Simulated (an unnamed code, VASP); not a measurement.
**One calculation of GaSb, two programs**

```xyz
2
Lattice="0.0000 2.9931 3.1642 3.1642 0.0000 3.1642 3.1642 2.9931 0.0000" Properties=species:S:1:pos:R:3 pbc="T T T"
Ga    0.0000    0.0000    0.0000
Sb    4.7463    4.4897    4.7463
```

Change from the starting cell: strain +e along x and -e along y +0.0000, strain +e along z and -e/2 along x and y -0.0367.

Alike in both runs: task single point; functional PBE; k mesh 12 × 12 × 12; occupations gaussian, width 0.15 eV; no spin polarisation.

|  | VASP | unnamed code |
| --- | --- | --- |
| version | VASP 6.6.1 | unnamed code |
| potentials or method | VASP PAW PBE potentials, release 64 (Ga_d, Sb) | scalar-relativistic, plane waves, PAW |
| plane-wave cutoff (eV) | 500 | 420 |
| valence electrons in the cell | 18 | 28 |

```csv
,VASP,unnamed code,unnamed code less VASP
gap on the k mesh at the Fermi level (eV),0.20,0.20,0.000
least direct gap on the mesh (eV),0.28,0.28,0.000
pressure (GPa),0.1,0.0,-0.06
"traceless stress, the component that is largest in VASP (GPa)",1.38,1.38,+0.003
```

VASP's potentials hold 18 valence electrons a cell and the unnamed code's 28, so a difference there can come from the potentials and not from the codes.

Neither program's run includes spin-orbit coupling.

How long it took:

|  | VASP | unnamed code |
| --- | --- | --- |
| wall time | not given | 6.7 s |
| run on | 1 core | 1 thread |
| processor | Intel Xeon 6975P-C (Granite Rapids) | Intel Xeon 6975P-C (Granite Rapids) |
| launch command | `mpirun -np 1 vasp_std > vasp.out` | `dft run input.yaml --threads 1 --pin off --max-ram 2048MiB --backend cpu --events-out ev --progress --plain --runs-dir out` |

Each run was timed once on a shared host, so it is rough. A time includes anything else that the run computed. The unnamed code was a development build.
